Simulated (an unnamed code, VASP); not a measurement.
**Two plane-wave programs on Rh**

```
Rh
1.0
     2.73098    0.00000    0.00000
    -1.36549    2.36510    0.00000
     0.00000    0.00000    4.42849
Rh
2
Cartesian
  1.3655 0.7884 3.3214
  0.0000 1.5767 1.1071
```

Alike in both runs: task single point; functional LDA; k mesh 21 × 21 × 12; occupations gaussian, width 0.15 eV; no spin polarisation.

|  | VASP | unnamed code |
| --- | --- | --- |
| version | VASP 6.6.1 | unnamed code |
| potentials or method | VASP PAW LDA potentials, release 64 (Rh_pv) | scalar-relativistic, plane waves, PAW |
| plane-wave cutoff (eV) | 520 | 420 |
| valence electrons in the cell | 30 | 34 |

```csv
,VASP,unnamed code,unnamed code less VASP
gap on the k mesh at the Fermi level (eV),none,none,-
pressure (GPa),-18.7,-19.4,-0.73
"traceless stress, the component that is largest in VASP (GPa)",-1.08,-1.09,-0.011
```

LDA's correlation is that of Perdew and Zunger in VASP and of Perdew and Wang (1992) in the unnamed code. A gap of «none» marks a metal or a gap that the smearing closes. VASP's potentials hold 30 valence electrons a cell and the unnamed code's 34, so a difference there can come from the potentials and not from the codes.
